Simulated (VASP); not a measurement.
# CsNdBr4 (F-43m) in VASP: single point with PBE

Aim: the single point of CsNdBr4 with PBE.

All numbers are computed with VASP 6.6.1; they aren't measurements. Logs are shortened: lines on timing, memory, paths and dates and some standing lists are left out, and cuts for length are marked.

**1. The cell of the first run**

It takes space group F-43m (No. 216, cubic). The conventional cell has a = 11.522 Å, b = 11.522 Å, c = 11.522 Å, α = 90.00°, β = 90.00°, γ = 90.00°. Within 4.2 Å of Cs (site symmetry -43m) lie 4 Br at 3.21 Å. Br (site symmetry 3m) has 3 Br at 2.90 Å and 1 Cs at 3.21 Å within 3.8 Å.

The cell was built from a structure type or drawn by symmetry, and may not be a known phase.

**2. Single point, PBE**

Input file INCAR:

```
  PREC = Accurate
  ENCUT = 600
  EDIFF = 1E-6
  ISMEAR = 0
  SIGMA = 0.1
  LREAL = F
  LASPH = T
  NELM = 200
  ALGO = Normal
  ISIF = 2
  LWAVE = F
  LCHARG = T
  GGA = PE
  LELF = T
  LVHAR = T
  NBANDS = 34
  GGA_COMPAT = F
  LMAXMIX = 6
```

Input file KPOINTS:

```
Automatic mesh
0
Gamma
  4 4 4
```

Input file POSCAR:

```
CsNdBr4
1.0
    0.0000000000      5.7610097700      5.7610097700
    5.7610097700      0.0000000000      5.7610097700
    5.7610097700      5.7610097700      0.0000000000
Cs Nd Br
1 1 4
Direct
    0.5000000000      0.5000000000      0.5000000000
    0.2500000000      0.2500000000      0.2500000000
    0.6610905700      0.6610905700      0.6610905700
    0.6610905700      0.6610905700      0.0167282900
    0.6610905700      0.0167282900      0.6610905700
    0.0167282900      0.6610905700      0.6610905700
```

Potentials or basis: VASP PAW PBE potentials, release 64 (Cs_sv, Nd, Br).

Command:

```console
$ cat potpaw_PBE.64/Cs_sv/POTCAR potpaw_PBE.64/Nd/POTCAR potpaw_PBE.64/Br/POTCAR > POTCAR
$ mpirun -np 1 vasp_std > vasp.out
```

OUTCAR:

```text
PREC = Accurate
   ENCUT = 600
   EDIFF = 1E-6
   ISMEAR = 0
   LREAL = F
   LASPH = T
   NELM = 200
   ISIF = 2
   GGA = PE

 ion  position               nearest neighbor table
   1  0.500  0.500  0.500-
   2  0.250  0.250  0.250-
   3  0.661  0.661  0.661-
   4  0.661  0.661  0.017-
   5  0.661  0.017  0.661-
   6  0.017  0.661  0.661-

  LATTYP: Found a face centered cubic cell.
 ALAT       =    11.5220195400

  Lattice vectors:

 A1 = (   0.0000000000,   5.7610097700,   5.7610097700)
 A2 = (   5.7610097700,   0.0000000000,   5.7610097700)
 A3 = (   5.7610097700,   5.7610097700,   0.0000000000)

Analysis of symmetry for initial positions (statically):
=====================================================================
 Subroutine PRICEL returns:
 Original cell was already a primitive cell.

 Routine SETGRP: Setting up the symmetry group for a
 face centered cubic supercell.

 Subroutine GETGRP returns: Found 24 space group operations
 (whereof 24 operations were pure point group operations)
 out of a pool of 48 trial point group operations.

The static configuration has the point symmetry T_d .

Analysis of symmetry for dynamics (positions and initial velocities):
=====================================================================
 Subroutine PRICEL returns:
 Original cell was already a primitive cell.

 Routine SETGRP: Setting up the symmetry group for a
 face centered cubic supercell.

 Subroutine GETGRP returns: Found 24 space group operations
 (whereof 24 operations were pure point group operations)
 out of a pool of 48 trial point group operations.

The dynamic configuration has the point symmetry T_d .

 Subroutine INISYM returns: Found 24 space group operations
 (whereof 24 operations are pure point group operations),
 and found     1 'primitive' translations

----------------------------------------------------------------------------------------

                                     Primitive cell

  volume of cell :     382.4070

  direct lattice vectors                    reciprocal lattice vectors
[... 75 lines left out ...]
   LASPH  =      T    aspherical Exc in radial PAW
   ENCUT  =  600.0 eV  44.10 Ry    6.64 a.u.  16.27 16.27 16.27*2*pi/ulx,y,z
   NELM   =    200;   NELMIN=  2; NELMDL= -5     # of ELM steps
   EDIFF  = 0.1E-05   stopping-criterion for ELM
   LREAL  =      F    real-space projection
   EDIFFG = 0.1E-04   stopping-criterion for IOM
   NSW    =      0    number of steps for IOM
   IBRION =     -1    ionic relax: 0-MD 1-quasi-New 2-CG
   NFREE  =      0    steps in history (QN), initial steepest desc. (CG)
   ISIF   =      2    stress and relaxation
   ISYM   =      2    0-nonsym 1-usesym 2-fastsym
   POTIM  = 0.5000    time-step for ionic-motion
   TEBEG  =    0.0;   TEEND  =   0.0 temperature during run
   PSTRESS=    0.0 pullay stress
   NELECT =      51.0000    total number of electrons
   NUPDOWN=      -1.0000    fix difference up-down
   EMIN   =  10.00;   EMAX   =-10.00  energy-range for DOS
   EFERMI =   0.00;   METHOD = LEGACY
   ISMEAR =     0;   SIGMA  =   0.10  broadening in eV -4-tet -1-fermi 0-gaus
   EFERMI_NEDOS =   21; number of points for ismear=-14 and -15
   IALGO  =     38    algorithm
   IMIX   =      4    mixing-type and parameters
     AMIX     =   0.40;   BMIX     =  1.00
     AMIX_MAG =   1.60;   BMIX_MAG =  1.00
  volume/ion in A,a.u.               =      63.73       430.10
  Fermi-wavevector in a.u.,A,eV,Ry     =   0.836417  1.580599  9.518550  0.699594
  Thomas-Fermi vector in A             =   1.950138
   LORBIT       =      0    0 simple, 1 ext, 2 COOP (PROOUT), +10 PAW based schemes
   GGA     = PE    functional components
   LHFCALC =     F    Hartree Fock is set to
   AEXX    =    0.0000 exact exchange contribution
   IVDW    =     0    specifies the selected vdW correction
   LEPSILON=     F    determine dielectric tensor
   LRPA    =     F    only Hartree local field effects (RPA)
 non-spin polarized calculation
 Gauss-broadening in eV      SIGMA  =   0.10
  energy-cutoff  :      600.00
  volume of cell :      382.41
 maximum number of plane-waves:     12776
 NGX is ok and might be reduce to    70
   NGX = 33   NGY = 33   NGZ = 33

 number of electron      51.0000003 magnetization

 Free energy of the ion-electron system (eV)
  ---------------------------------------------------
  ext. energy  EPLUGINS =         0.00000000
  ---------------------------------------------------
  free energy    TOTEN  =       -10.75418389 eV

  energy without entropy =      -10.36069456  energy(sigma->0) =      -10.55743923

 E-fermi :  -0.7955     XC(G=0):  -5.7461

 val. band max:       -0.7992396128   @ k =   0.5000   0.5000   0.0000
 cond. band min:      -0.7572498917   @ k =   0.0000   0.0000   0.0000
 fundamental gap:      0.0419897211
 Fermi energy:        -0.7955110589

 k-point     1 :       0.0000    0.0000    0.0000
  band No.  band energies     occupation
      1     -39.4666      2.00000
      2     -21.3349      2.00000
      3     -20.9953      2.00000
      4     -20.9953      2.00000
      5     -20.9953      2.00000
      6     -15.4802      2.00000
[... 285 lines left out ...]
     33       0.0996      0.00000
     34       0.1056      0.00000

------------------------ aborting loop because EDIFF is reached ----------------------------------------

  FORCE on cell =-STRESS in cart. coord.  units (eV):
  Direction    XX          YY          ZZ          XY          YZ          ZX
  --------------------------------------------------------------------------------------
  -------------------------------------------------------------------------------------
  Total        4.1171147      4.1171147      4.1171147      0.0000000      0.0000000      0.0000000
  in kB       17.2495479     17.2495479     17.2495479      0.0000000      0.0000000      0.0000000
  external PRESSURE =      17.2495479 kB  Pullay stress =       0.0000000 kB

 VOLUME and BASIS-vectors are now :
 -----------------------------------------------------------------------------
  energy-cutoff  :      600.00
  volume of cell :      382.41
      direct lattice vectors                 reciprocal lattice vectors
     0.000000000  5.761009770  5.761009770    -0.086790341  0.086790341  0.086790341
     5.761009770  0.000000000  5.761009770     0.086790341 -0.086790341  0.086790341
     5.761009770  5.761009770  0.000000000     0.086790341  0.086790341 -0.086790341

 POSITION                                       TOTAL-FORCE (eV/Angst)
 -----------------------------------------------------------------------------------
      5.76101      5.76101      5.76101        -0.000000     -0.000000     -0.000000
      2.88050      2.88050      2.88050        -0.000000     -0.000000     -0.000000
      7.61710      7.61710      7.61710        -1.470127     -1.470127     -1.470127
      3.90492      3.90492      7.61710         1.470127      1.470127     -1.470127
      3.90492      7.61710      3.90492         1.470127     -1.470127      1.470127
      7.61710      3.90492      3.90492        -1.470127      1.470127      1.470127
 -----------------------------------------------------------------------------------
    total drift:                                0.000000      0.000000      0.000000

  FREE ENERGIE OF THE ION-ELECTRON SYSTEM (eV)
  ---------------------------------------------------
  free  energy   TOTEN  =       -10.7541838881 eV

  energy  without entropy=      -10.3606945647  energy(sigma->0) =      -10.55743923
```

Run time: 20 min. Hardware: 1 thread of Intel Xeon 8259CL, shared host; peak memory 0.81 GiB.

Results:

```
Free energy            : -10.7542 eV
Pressure               : 1.7 GPa
Largest force          : 2.546 eV/Å
Band gap on the k mesh : zero (an odd number of electrons rules out a gap without spin polarisation)
```

Forces in eV/Å, atoms in the order of the input:
```
Cs   0.000  0.000  0.000
Nd   0.000  0.000  0.000
Br  -1.470 -1.470 -1.470
Br   1.470  1.470 -1.470
Br   1.470 -1.470  1.470
Br  -1.470  1.470  1.470
```

Caveat: spin-orbit coupling is left out, which moves the levels of the heavy elements; an odd number of electrons without spin polarisation forces a metal; a magnetic or distorted state may lie lower; the run has no spin polarisation; semilocal functionals describe open f shells poorly, which spoils levels, moments and volumes.
